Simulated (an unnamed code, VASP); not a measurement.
**HfB2: VASP beside the unnamed code**

```
Hf B
1.0
     3.10538    0.00000    0.00000
    -1.55269    2.68934    0.00000
     0.00000    0.00000    3.41795
Hf B
1 2
Direct
  0.00000 0.00000 0.00000
  0.33333 0.66667 0.50000
  0.66667 0.33333 0.50000
```

Alike in both runs: functional LDA; k mesh 9 × 9 × 6; occupations gaussian, width 0.1 eV; no spin polarisation.

The unnamed code relaxed the structure, and its values are those at the end. VASP's run is a single point on that final structure, the one shown.

```csv
,VASP,unnamed code
version,VASP 6.6.1,unnamed code
potentials or method,"VASP PAW LDA potentials, release 64 (Hf_pv, B), cutoff 500 eV","scalar-relativistic, plane waves, PAW"
valence electrons in the cell,16,32
```

The unnamed code gave:

| Quantity | Value |
| --- | --- |
| gap on the k mesh at the Fermi level (eV) | none |
| pressure (GPa) | -0.1 |

Problem. Estimate VASP's values.

Solution. gap on the k mesh at the Fermi level (eV): none; pressure (GPa): 0.7.

LDA's correlation is that of Perdew and Zunger in VASP and of Perdew and Wang (1992) in the unnamed code. A gap of «none» marks a metal or a gap that the smearing closes. VASP's potentials hold 16 valence electrons a cell and the unnamed code's 32, so a difference there can come from the potentials and not from the codes.

Spin-orbit coupling is off throughout.

Cost of the runs:

|  | VASP | unnamed code |
| --- | --- | --- |
| wall time | not given | 3.8 s |
| run on | 1 core | 4 threads |
| processor | Intel Xeon 8259CL | Intel Xeon Platinum 8488C (Sapphire Rapids) |
| launch command | `mpirun -np 1 vasp_std > vasp.out` | `dft run input.yaml --threads 4 --pin off --max-ram 10240MiB --backend cpu --events-out ev --progress --plain --runs-dir out` |

Each run was timed once on a shared host, so it is rough. The unnamed code's time covers its whole relaxation, of 5 steps. The unnamed code was a development build. These times show the scale of the cost.
